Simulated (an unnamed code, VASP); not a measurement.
## Cu3N: VASP beside the unnamed code

The input INCAR:

```
SYSTEM = Cu3N
  ALGO = Normal
  EDIFF = 1E-6
  ENCUT = 600
  GGA = PS
  GGA_COMPAT = .FALSE.
  ISIF = 2
  ISMEAR = -1
  LASPH = .TRUE.
  LCHARG = .TRUE.
  LELF = .TRUE.
  LREAL = .FALSE.
  LVHAR = .TRUE.
  LWAVE = .FALSE.
  NBANDS = 27
  NELM = 120
  PREC = Accurate
  SIGMA = 0.05
```

The input KPOINTS:

```
k-points
0
G
  7 7 7
  0 0 0
```

Contents of POSCAR:

```
Cu3N
1.0
    3.7555477468      0.0000000000      0.0000000000
    0.0000000000      3.7555477468      0.0000000000
    0.0000000000      0.0000000000      3.7555477468
Cu N
3 1
Direct
    0.0000000000      0.0000000000      0.5000000000
    0.0000000000      0.5000000000      0.0000000000
    0.5000000000      0.0000000000      0.0000000000
    0.0000000000      0.0000000000      0.0000000000
```

File input.yaml:

```yaml
crystal:
  lattice:
    - [3.7555477468, 0.0, 0.0]
    - [0.0, 3.7555477468, 0.0]
    - [0.0, 0.0, 3.7555477468]
  atoms:
    - { symbol: Cu, position: [0.0, 0.0, 0.5] }
    - { symbol: Cu, position: [0.0, 0.5, 0.0] }
    - { symbol: Cu, position: [0.5, 0.0, 0.0] }
    - { symbol: "N", position: [0.0, 0.0, 0.0] }
kpoints:
  mp_grid: { grid: [7, 7, 7] }
scf:
  occupations: { method: fermi_dirac, width: 0.05 }
hamiltonian:
  xc: pbesol
  pseudopotentials: { kind: all_electron, lapw: { basis_error: 0.001 } }
output:
  forces: true
  stress: true
  eigenvalues: true
```

Change from the starting cell: volume scaled by 0.96.

Alike in both runs: task single point; functional PBEsol; k mesh 7 × 7 × 7; occupations fermi-dirac, width 0.05 eV; no spin polarisation.

```csv
,VASP,unnamed code
version,VASP 6.6.1,unnamed code
potentials or method,"VASP PAW PBE potentials, release 64 (Cu, N), cutoff 600 eV","all-electron LAPW, scalar-relativistic"
```

The unnamed code gave:

| Item | Value |
| --- | --- |
| gap on the k mesh at the Fermi level (eV) | 0.87 |
| least direct gap on the mesh (eV) | 1.24 |
| pressure (GPa) | 0.9 |

Problem. Which values does VASP return?

Solution. gap on the k mesh at the Fermi level (eV): 0.89; least direct gap on the mesh (eV): 1.27; pressure (GPa): 1.7.

VASP's potentials were made for PBE, not for PBEsol. The unnamed code ran all-electron here, and VASP with PAW potentials.

Run times:

- unnamed code: 11 s of wall time on 2 threads of an AMD EPYC 7R13 (Zen 3), started by `dft run input.yaml --threads 2 --pin off --max-ram 8192MiB --backend cpu --events-out ev --progress --plain --runs-dir out`.

Each time is that of a single run on a shared host, so it is rough. A time includes anything else that the run computed. The unnamed code was a development build. These times show the scale of the cost.
